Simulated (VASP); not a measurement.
# HfN (Fm-3m) in VASP: notebook

HfN is run at these levels: LDA; tasks: single point, relaxation of cell and atoms.

All numbers are computed with VASP 6.6.1; they aren't measurements. Logs are shortened: lines on timing, memory, paths and dates and some standing lists are left out, and cuts for length are marked.

## Step 1: The cell of the first run

Symmetry: Fm-3m, No. 225, cubic system. The conventional cell has a = 4.468 Å, b = 4.468 Å, c = 4.468 Å, α = 90.00°, β = 90.00°, γ = 90.00°. Within 3.0 Å of Hf (site symmetry m-3m) lie 6 N at 2.23 Å. Within 3.0 Å of N (site symmetry m-3m) lie 6 Hf at 2.23 Å.

## Step 2: Single point, LDA

File INCAR:

```
SYSTEM = HfN
PREC = Accurate ; ENCUT = 600
EDIFF = 1E-6 ; ISMEAR = 0
SIGMA = 0.1 ; LREAL = .FALSE.
LASPH = .TRUE. ; NELM = 120
ALGO = Normal ; ISIF = 2
LWAVE = .FALSE. ; LCHARG = .FALSE.
GGA = CA ; NBANDS = 14
GGA_COMPAT = .FALSE.
```

File KPOINTS:

```
regular mesh
0
G
  16 16 16
  0 0 0
```

File POSCAR:

```
HfN
1.0
    0.0000000000      2.2339756809      2.2339756809
    2.2339756809      0.0000000000      2.2339756809
    2.2339756809      2.2339756809      0.0000000000
Hf N
1 1
Direct
    0.0000000000      0.0000000000      0.0000000000
    0.5000000000      0.5000000000      0.5000000000
```

Potentials or basis: VASP PAW LDA potentials, release 64 (Hf_pv, N).

Started as:

```bash
$ cat potpaw_LDA.64/Hf_pv/POTCAR potpaw_LDA.64/N/POTCAR > POTCAR
$ mpirun -np 1 vasp_std > vasp.out
```

OUTCAR:

```text
SYSTEM = HfN
   PREC = Accurate
   ENCUT = 600
   EDIFF = 1E-6
   ISMEAR = 0
   LREAL = .FALSE.
   LASPH = .TRUE.
   NELM = 120
   ISIF = 2
   GGA = CA

 ion  position               nearest neighbor table
   1  0.000  0.000  0.000-   2 2.23   2 2.23   2 2.23   2 2.23   2 2.23   2 2.23
   2  0.500  0.500  0.500-   1 2.23   1 2.23   1 2.23   1 2.23   1 2.23   1 2.23

  LATTYP: Found a face centered cubic cell.
 ALAT       =     4.4679513618

  Lattice vectors:

 A1 = (   0.0000000000,   2.2339756809,   2.2339756809)
 A2 = (   2.2339756809,   0.0000000000,   2.2339756809)
 A3 = (   2.2339756809,   2.2339756809,   0.0000000000)

Analysis of symmetry for initial positions (statically):
=====================================================================
 Subroutine PRICEL returns:
 Original cell was already a primitive cell.

 Routine SETGRP: Setting up the symmetry group for a
 face centered cubic supercell.

 Subroutine GETGRP returns: Found 48 space group operations
 (whereof 48 operations were pure point group operations)
 out of a pool of 48 trial point group operations.

The static configuration has the point symmetry O_h .

Analysis of symmetry for dynamics (positions and initial velocities):
=====================================================================
 Subroutine PRICEL returns:
 Original cell was already a primitive cell.

 Routine SETGRP: Setting up the symmetry group for a
 face centered cubic supercell.

 Subroutine GETGRP returns: Found 48 space group operations
 (whereof 48 operations were pure point group operations)
 out of a pool of 48 trial point group operations.

The dynamic configuration has the point symmetry O_h .

 Subroutine INISYM returns: Found 48 space group operations
 (whereof 48 operations are pure point group operations),
 and found     1 'primitive' translations

----------------------------------------------------------------------------------------

                                     Primitive cell

  volume of cell :      22.2980

  direct lattice vectors                    reciprocal lattice vectors
     0.000000000  2.233975681  2.233975681    -0.223816223  0.223816223  0.223816223
     2.233975681  0.000000000  2.233975681     0.223816223 -0.223816223  0.223816223
     2.233975681  2.233975681  0.000000000     0.223816223  0.223816223 -0.223816223

  length of vectors
     3.159318706  3.159318706  3.159318706     0.387661070  0.387661070  0.387661070

  position of ions in fractional coordinates (direct lattice)
     0.000000000  0.000000000  0.000000000
     0.500000000  0.500000000  0.500000000

  ion indices of the primitive-cell ions
   primitive index   ion index
                 1           1
                 2           2

----------------------------------------------------------------------------------------

 KPOINTS: regular mesh

Automatic generation of k-mesh.
 Grid dimensions read from file:
 generate k-points for:   16   16   16

 Generating k-lattice:

  Cartesian coordinates                     Fractional coordinates (reciprocal lattice)
    -0.013988514  0.013988514  0.013988514     0.062500000  0.000000000  0.000000000
     0.013988514 -0.013988514  0.013988514     0.000000000  0.062500000  0.000000000
     0.013988514  0.013988514 -0.013988514     0.000000000  0.000000000  0.062500000

  Length of vectors
     0.024228817  0.024228817  0.024228817

  Shift w.r.t. Gamma in fractional coordinates (k-lattice)
     0.000000000  0.000000000  0.000000000

 Subroutine IBZKPT returns following result:
 ===========================================

 Found    145 irreducible k-points:

 Following reciprocal coordinates:
            Coordinates               Weight
  0.000000  0.000000  0.000000      1.000000
  0.062500  0.000000  0.000000      8.000000
  0.125000  0.000000  0.000000      8.000000
  0.187500  0.000000  0.000000      8.000000
  0.250000  0.000000  0.000000      8.000000
  0.312500  0.000000  0.000000      8.000000
[... 16 lines left out ...]
 -0.125000  0.062500  0.000000     24.000000
 -0.062500  0.062500  0.000000     12.000000
 [... further k-points ...]
   k-points           NKPTS =    145   k-points in BZ     NKDIM =    145   number of bands    NBANDS=     14
   number of dos      NEDOS =    301   number of ions     NIONS =      2
   total plane-waves  NPLWV =  21952
   dimension x,y,z NGX =    28 NGY =   28 NGZ =   28
   dimension x,y,z NGXF=    56 NGYF=   56 NGZF=   56
   ions per type =               1   1
   NGX,Y,Z   is equivalent  to a cutoff of  14.73, 14.73, 14.73 a.u.
   NGXF,Y,Z  is equivalent  to a cutoff of  29.47, 29.47, 29.47 a.u.
 SYSTEM =  HfN
   PREC   = accura    normal or accurate (medium, high low for compatibility)
   ISTART =      0    job   : 0-new  1-cont  2-samecut
   ICHARG =      2    charge: 1-file 2-atom 10-const
   ISPIN  =      1    spin polarized calculation?
   LNONCOLLINEAR =      F non collinear calculations
   LSORBIT =      F    spin-orbit coupling
   LASPH  =      T    aspherical Exc in radial PAW
   ENCUT  =  600.0 eV  44.10 Ry    6.64 a.u.   6.31  6.31  6.31*2*pi/ulx,y,z
   NELM   =    120;   NELMIN=  2; NELMDL= -5     # of ELM steps
   EDIFF  = 0.1E-05   stopping-criterion for ELM
   LREAL  =      F    real-space projection
   EDIFFG = 0.1E-04   stopping-criterion for IOM
   NSW    =      0    number of steps for IOM
   IBRION =     -1    ionic relax: 0-MD 1-quasi-New 2-CG
   NFREE  =      0    steps in history (QN), initial steepest desc. (CG)
   ISIF   =      2    stress and relaxation
   ISYM   =      2    0-nonsym 1-usesym 2-fastsym
   POTIM  = 0.5000    time-step for ionic-motion
   TEBEG  =    0.0;   TEEND  =   0.0 temperature during run
   PSTRESS=    0.0 pullay stress
   NELECT =      15.0000    total number of electrons
   NUPDOWN=      -1.0000    fix difference up-down
   EMIN   =  10.00;   EMAX   =-10.00  energy-range for DOS
   EFERMI =   0.00;   METHOD = LEGACY
   ISMEAR =     0;   SIGMA  =   0.10  broadening in eV -4-tet -1-fermi 0-gaus
   EFERMI_NEDOS =   21; number of points for ismear=-14 and -15
   IALGO  =     38    algorithm
   IMIX   =      4    mixing-type and parameters
     AMIX     =   0.40;   BMIX     =  1.00
     AMIX_MAG =   1.60;   BMIX_MAG =  1.00
  volume/ion in A,a.u.               =      11.15        75.24
  Fermi-wavevector in a.u.,A,eV,Ry     =   1.434444  2.710705 27.995735  2.057628
  Thomas-Fermi vector in A             =   2.553851
   LORBIT       =      0    0 simple, 1 ext, 2 COOP (PROOUT), +10 PAW based schemes
   GGA     = CA    functional components
   LHFCALC =     F    Hartree Fock is set to
   AEXX    =    0.0000 exact exchange contribution
   IVDW    =     0    specifies the selected vdW correction
   LEPSILON=     F    determine dielectric tensor
   LRPA    =     F    only Hartree local field effects (RPA)
 non-spin polarized calculation
 Gauss-broadening in eV      SIGMA  =   0.10
  energy-cutoff  :      600.00
  volume of cell :       22.30
 maximum number of plane-waves:       757
 NGX is ok and might be reduce to    28

 number of electron      15.0000001 magnetization

 Free energy of the ion-electron system (eV)
  ---------------------------------------------------
  ext. energy  EPLUGINS =         0.00000000
  ---------------------------------------------------
  free energy    TOTEN  =       -23.87276718 eV

  energy without entropy =      -23.86970267  energy(sigma->0) =      -23.87123492

 E-fermi :   8.4940     XC(G=0): -13.1528

 val. band max:        8.4926432632   @ k =  -0.1250   0.0625   0.0000
 cond. band min:       8.5055075875   @ k =   0.3750   0.1250   0.0000
 fundamental gap:      0.0128643243
 Fermi energy:         8.4940147223

 k-point     1 :       0.0000    0.0000    0.0000
  band No.  band energies     occupation
      1     -22.3056      2.00000
      2     -22.3056      2.00000
      3     -22.3056      2.00000
      4      -8.9279      2.00000
      5       5.5142      2.00000
      6       5.5142      2.00000
      7       5.5142      2.00000
      8       8.0894      2.00000
      9       8.0894      2.00000
     10       8.0894      2.00000
     11      10.4902      0.00000
     12      10.4902      0.00000
     13      10.8194      0.00000
     14      18.2297      0.00000

 k-point     2 :       0.0625    0.0000    0.0000
  band No.  band energies     occupation
      1     -22.3529      2.00000
      2     -22.3094      2.00000
      3     -22.3094      2.00000
      4      -8.8280      2.00000
      5       5.1021      2.00000
      6       5.2591      2.00000
      7       5.2591      2.00000
      8       8.2190      1.99990
      9       8.2317      1.99979
     10       8.2317      1.99979
     11      10.8167      0.00000
     12      10.8167      0.00000
     13      11.0981      0.00000
     14      18.5489      0.00000

 k-point     3 :       0.1250    0.0000    0.0000
  band No.  band energies     occupation
      1     -22.4847      2.00000
      2     -22.3202      2.00000
      3     -22.3202      2.00000
      4      -8.5415      2.00000
      5       4.1769      2.00000
      6       4.6754      2.00000
      7       4.6754      2.00000
      8       8.4474      1.49015
      9       8.6024      0.12544
     10       8.6024      0.12544
     11      11.6599      0.00000
     12      11.6599      0.00000
     13      11.8141      0.00000
     14      19.4382      0.00000
[... 324 lines left out ...]
 k-point    23 :      -0.1250    0.0625    0.0000
  band No.  band energies     occupation
      1     -22.5609      2.00000
      2     -22.3601      2.00000
      3     -22.3139      2.00000
      4      -8.3381      2.00000
      5       3.5614      2.00000
      6       4.1767      2.00000
      7       4.6520      2.00000
      8       8.4926      1.01547
      9       8.5720      0.26982
     10       9.3432      0.00000
     11      11.2154      0.00000
     12      12.6261      0.00000
     13      12.6731      0.00000
     14      20.0000      0.00000

 k-point    24 :      -0.0625    0.0625    0.0000
  band No.  band energies     occupation
      1     -22.4181      2.00000
      2     -22.3335      2.00000
      3     -22.3075      2.00000
      4      -8.6680      2.00000
      5       4.4753      2.00000
      6       4.7994      2.00000
      7       5.1381      2.00000
      8       8.2701      1.99846
      9       8.2806      1.99746
     10       8.7428      0.00043
     11      10.7445      0.00000
     12      11.5936      0.00000
     13      11.7018      0.00000
     14      19.0555      0.00000

 [... further k-points ...]

------------------------ aborting loop because EDIFF is reached ----------------------------------------

  FORCE on cell =-STRESS in cart. coord.  units (eV):
  Direction    XX          YY          ZZ          XY          YZ          ZX
  --------------------------------------------------------------------------------------
  -------------------------------------------------------------------------------------
  Total       -0.1757064     -0.1757064     -0.1757064     -0.0000000     -0.0000000      0.0000000
  in kB      -12.6250407    -12.6250407    -12.6250407     -0.0000000     -0.0000000      0.0000000
  external PRESSURE =     -12.6250407 kB  Pullay stress =       0.0000000 kB

 VOLUME and BASIS-vectors are now :
 -----------------------------------------------------------------------------
  energy-cutoff  :      600.00
  volume of cell :       22.30
      direct lattice vectors                 reciprocal lattice vectors
     0.000000000  2.233975681  2.233975681    -0.223816223  0.223816223  0.223816223
     2.233975681  0.000000000  2.233975681     0.223816223 -0.223816223  0.223816223
     2.233975681  2.233975681  0.000000000     0.223816223  0.223816223 -0.223816223

 POSITION                                       TOTAL-FORCE (eV/Angst)
 -----------------------------------------------------------------------------------
      0.00000      0.00000      0.00000        -0.000000     -0.000000     -0.000000
      2.23398      2.23398      2.23398         0.000000      0.000000      0.000000
 -----------------------------------------------------------------------------------
    total drift:                                0.000000      0.000000      0.000000

  FREE ENERGIE OF THE ION-ELECTRON SYSTEM (eV)
  ---------------------------------------------------
  free  energy   TOTEN  =       -23.8727671795 eV

  energy  without entropy=      -23.8697026650  energy(sigma->0) =      -23.87123492
```

It took 78 s on 1 thread of Intel Xeon (Emerald Rapids), shared host; peak memory 0.19 GiB.

What came out:

```yaml
Free_energy: -23.8728 eV
Pressure: -1.3 GPa
Band_gap_on_the_k_mesh: zero (an odd number of electrons rules out a gap without spin polarisation)
```

Levels at points of the mesh, in eV from the Fermi level:
```tsv
k point	band 4	band 5	band 6	band 7	band 8	band 9	band 10	band 11	band 12	band 13
(0.00, 0.00, 0.00)	-17.42	-2.98	-2.98	-2.98	-0.40	-0.40	-0.40	2.00	2.00	2.33
(0.50, 0.00, 0.00)	-14.41	-9.03	-6.32	-6.32	3.44	3.84	3.84	4.74	9.23	9.23
(0.50, 0.50, 0.00)	-16.30	-5.27	-3.97	-3.61	-3.61	4.23	5.76	5.76	6.08	8.40
```

Caveat: spin-orbit coupling is left out, which moves the levels of the heavy elements; an odd number of electrons without spin polarisation forces a metal; a magnetic or distorted state may lie lower.

## Step 3: Relaxation of cell and atoms, LDA

This run uses another cell than the first one, of 11.53 Å³/atom.

File INCAR:

```
PREC     = Accurate       # precision mode
ENCUT    = 600            # plane-wave cutoff, eV
EDIFF    = 1E-7           # SCF threshold, eV
ISMEAR   = 0              # smearing method
SIGMA    = 0.1            # smearing width, eV
LREAL    = False          # projectors in reciprocal space
LASPH    = True           # aspherical terms in the spheres
NELM     = 120            # most SCF steps
ALGO     = Normal         # electronic algorithm
ISIF     = 3              # what is computed and relaxed
LWAVE    = False          # write WAVECAR
LCHARG   = False          # write CHGCAR
IBRION   = 2              # ionic algorithm
NSW      = 100            # ionic steps
EDIFFG   = -0.05          # ionic threshold
GGA_COMPAT= False        
NELMIN   = 4
```

File KPOINTS:

```
regular mesh
0
Gamma
  8 8 8
```

File POSCAR:

```
HfN
1.0
    0.0000000000      2.2590000000      2.2590000000
    2.2590000000      0.0000000000      2.2590000000
    2.2590000000      2.2590000000      0.0000000000
Hf N
1 1
Direct
    0.0000000000      0.0000000000      0.0000000000
    0.5000000000      0.5000000000      0.5000000000
```

Potentials or basis: VASP PAW LDA potentials, release 64 (Hf_pv, N).

Started as:

```bash
$ cat potpaw_LDA.64/Hf_pv/POTCAR potpaw_LDA.64/N/POTCAR > POTCAR
$ mpirun -np 1 vasp_std > vasp.out
```

Wall time 21 s (1 thread of Intel Xeon 8481C, shared host); peak memory 0.16 GiB.

The run converged. Its results:

```
Free energy                           : -23.8551 eV
Relaxed volume                        : 11.12 Å³/atom
Relaxed cell                          : a = 3.157 Å, b = 3.157 Å, c = 3.157 Å, α = 60.00°, β = 60.00°, γ = 60.00°
Space group after relaxing (to 0.1 Å) : Fm-3m (No. 225)
Energy gained by relaxing             : 14.0 meV/atom
Ionic steps                           : 3
Pressure after relaxing               : -0.3 GPa
Band gap on the k mesh                : zero (an odd number of electrons rules out a gap without spin polarisation)
```

Step by step:
| step | energy change (eV) | largest force (eV/Å) | pressure (GPa) | volume (Å³) |
| --- | --- | --- | --- | --- |
| 1 | 0.0000 | 0.0000 | -10.43 | 23.06 |
| 2 | 0.0958 | 0.0000 | 26.72 | 20.64 |
| 3 | -0.0279 | 0.0000 | -0.29 | 22.25 |

Final structure:
```xyz
2
Lattice="0.0000 2.2322 2.2322 2.2322 0.0000 2.2322 2.2322 2.2322 0.0000" Properties=species:S:1:pos:R:3 pbc="T T T"
Hf    0.0000    0.0000    0.0000
N     2.2322    2.2322    2.2322
```

Levels at points of the mesh, in eV from the Fermi level:
```tsv
k point	band 5	band 6	band 7	band 8	band 9	band 10	band 11
(0.00, 0.00, 0.00)	-2.97	-2.97	-2.97	-0.40	-0.40	-0.40	2.00
(0.50, 0.00, 0.00)	-9.03	-6.32	-6.32	3.45	3.86	3.86	4.76
(0.50, 0.50, 0.00)	-5.26	-3.98	-3.59	-3.59	4.25	5.78	5.78
```

Caveat: spin-orbit coupling is left out, which moves the levels of the heavy elements; an odd number of electrons without spin polarisation forces a metal; a magnetic or distorted state may lie lower. Zero-point motion and thermal expansion aren't in these numbers.

## Step 4: Relaxation of cell and atoms, LDA

File INCAR:

```
SYSTEM = HfN
ALGO = Normal
EDIFF = 1E-7
EDIFFG = -0.005
ENCUT = 600
GGA_COMPAT = .FALSE.
IBRION = 2
ISIF = 3
ISMEAR = 0
LASPH = .TRUE.
LCHARG = .FALSE.
LREAL = .FALSE.
LWAVE = .FALSE.
NELM = 120
NELMIN = 4
NSW = 100
PREC = Accurate
SIGMA = 0.1
```

File KPOINTS:

```
k-points
0
G
  16 16 16
  0 0 0
```

File POSCAR:

```
HfN
1.0
    0.0000000000      2.2353940620      2.2353940620
    2.2353940620      0.0000000000      2.2353940620
    2.2353940620      2.2353940620      0.0000000000
Hf N
1 1
Direct
    0.0000000000      0.0000000000      0.0000000000
    0.5000000000      0.5000000000      0.5000000000
```

Started as:

```bash
$ cat potpaw_LDA.64/Hf_pv/POTCAR potpaw_LDA.64/N/POTCAR > POTCAR
$ mpirun -np 1 vasp_std > vasp.out
```

It took 89 s on 1 thread of Intel Xeon 8481C, shared host; peak memory 0.19 GiB.

It converged, with:

```
Free energy                           : -23.8732 eV
Relaxed volume                        : 11.10 Å³/atom
Relaxed cell                          : a = 3.155 Å, b = 3.155 Å, c = 3.155 Å, α = 60.00°, β = 60.00°, γ = 60.00°
Space group after relaxing (to 0.1 Å) : Fm-3m (No. 225)
Energy gained by relaxing             : 0.4 meV/atom
Ionic steps                           : 3
Pressure after relaxing               : 0.0 GPa
Band gap on the k mesh                : zero (an odd number of electrons rules out a gap without spin polarisation)
```

Step by step:
| step | energy change (eV) | largest force (eV/Å) | pressure (GPa) | volume (Å³) |
| --- | --- | --- | --- | --- |
| 1 | 0.0000 | 0.0000 | -1.83 | 22.34 |
| 2 | 0.0026 | 0.0000 | 3.97 | 21.93 |
| 3 | -0.0008 | 0.0000 | -0.01 | 22.21 |

Final structure:
```
CELL_PARAMETERS angstrom
0.00000 2.23094 2.23094
2.23094 0.00000 2.23094
2.23094 2.23094 0.00000
ATOMIC_POSITIONS crystal
Hf 0.00000 0.00000 0.00000
N 0.50000 0.50000 0.50000
```

Levels at points of the mesh, in eV from the Fermi level:
```tsv
k point	band 5	band 6	band 7	band 8	band 9	band 10	band 11
(0.00, 0.00, 0.00)	-2.98	-2.98	-2.98	-0.41	-0.41	-0.41	2.01
(0.50, 0.00, 0.00)	-9.05	-6.34	-6.34	3.46	3.87	3.87	4.77
(0.50, 0.50, 0.00)	-5.27	-3.99	-3.61	-3.61	4.26	5.79	5.79
```

Caveat: spin-orbit coupling is left out, which moves the levels of the heavy elements; an odd number of electrons without spin polarisation forces a metal; a magnetic or distorted state may lie lower. LDA usually gives volumes a few per cent too small.

## Step 5: Summary

```tsv
task	cell	k mesh	gap on the mesh (eV)	pressure (GPa)	relaxed volume (Å³/atom)
single point	a = 3.159 Å, angles 60.0°, 2 atoms	16 × 16 × 16	none	-1.3	-
relaxation of cell and atoms	relaxed from a = 3.195 Å, angles 60.0°, 2 atoms	8 × 8 × 8	none	-0.3	11.12
relaxation of cell and atoms	relaxed from a = 3.161 Å, angles 60.0°, 2 atoms	16 × 16 × 16	none	0.0	11.10
```

Alike in all rows: level LDA; potentials or basis VASP PAW LDA potentials, release 64 (Hf_pv, N); no spin polarisation; cutoff (eV) 600; smearing gaussian 0.1 eV.

Caveats: spin-orbit coupling is left out, which moves the levels of the heavy elements; an odd number of electrons without spin polarisation forces a metal; a magnetic or distorted state may lie lower.

Absolute energies hang on the potentials; compare differences alone.

The gap in the log of VASP goes by the Fermi energy; the results here count the filled bands.